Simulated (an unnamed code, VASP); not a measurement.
# One calculation of GaPH2, two programs

Contents of INCAR:

```
  PREC = Accurate
  ENCUT = 400
  EDIFF = 1E-6
  ISMEAR = 0
  SIGMA = 0.02
  LREAL = False
  LASPH = True
  NELM = 120
  ALGO = Normal
  ISIF = 2
  LWAVE = False
  LCHARG = True
  LDIPOL = True
  IDIPOL = 3
  DIPOL = 0.5 0.5 0.501
  GGA = PE
  IVDW = 12
  LELF = True
  LVHAR = True
  LVACPOTAV = True
  NBANDS = 18
  GGA_COMPAT = False
  NELMDL = -8
```

Contents of KPOINTS:

```
Automatic mesh
0
Gamma
  9 9 1
```

POSCAR

```
GaPH2
1.0
    3.6450000000      0.0000000000      0.0000000000
   -1.8225000000      3.1566625968      0.0000000000
    0.0000000000      0.0000000000     32.0000000000
Ga P H
1 1 2
Direct
    0.3333333333      0.6666666667      0.5128722822
    0.6666666667      0.3333333333      0.4871424616
    0.3333333333      0.6666666667      0.5640546116
    0.6666666667      0.3333333333      0.4403983616
```

Input for the unnamed code:

```yaml
crystal:
  lattice:
    - [3.645, 0.0, 0.0]
    - [-1.8225, 3.1566625968, 0.0]
    - [0.0, 0.0, 32.0]
  atoms:
    - { symbol: Ga, position: [0.3333333333, 0.6666666667, 0.5128722822] }
    - { symbol: P, position: [0.6666666667, 0.3333333333, 0.4871424616] }
    - { symbol: H, position: [0.3333333333, 0.6666666667, 0.5640546116] }
    - { symbol: H, position: [0.6666666667, 0.3333333333, 0.4403983616] }
  periodic: [true, true, false]
basis:
  ecutwfc: 420
kpoints:
  mp_grid: { grid: [9, 9, 1] }
hamiltonian:
  xc: pbe
  dispersion: d3bj
scf:
  occupations: { method: gaussian, width: 0.02 }
output:
  forces: true
  stress: true
  eigenvalues: true
```

Alike in both runs: task single point; functional PBE; dispersion D3(BJ); k mesh 9 × 9 × 1; occupations gaussian, width 0.02 eV; no spin polarisation.

|  | VASP | unnamed code |
| --- | --- | --- |
| version | VASP 6.6.1 | unnamed code |
| potentials or method | VASP PAW PBE potentials, release 64 (Ga_d, P, H), cutoff 400 eV | scalar-relativistic, plane waves, PAW |
| valence electrons in the cell | 20 | 20 |

VASP gave:

| Item | Value |
| --- | --- |
| gap on the k mesh at the Fermi level (eV) | 2.84 |
| least direct gap on the mesh (eV) | 2.84 |
| rms of the force components (eV/Å) | 0.811 |

Problem. Which values does the unnamed code return?

Solution. gap on the k mesh at the Fermi level (eV): 2.83; least direct gap on the mesh (eV): 2.83; rms of the force components (eV/Å): 0.804.

Atom by atom the forces differ by 0.008 eV/Å (rms over components).

Cost of the runs:

- unnamed code: 5.9 s of wall time on 1 thread of an Arm Neoverse V2, started by `dft run input.yaml --threads 1 --pin off --max-ram 3072MiB --backend cpu --events-out ev --progress --plain --runs-dir out`.

Each run was timed once on a host shared with other jobs, which can slow it. A time includes anything else that the run computed. The unnamed code was a development build. These times show the scale of the cost.
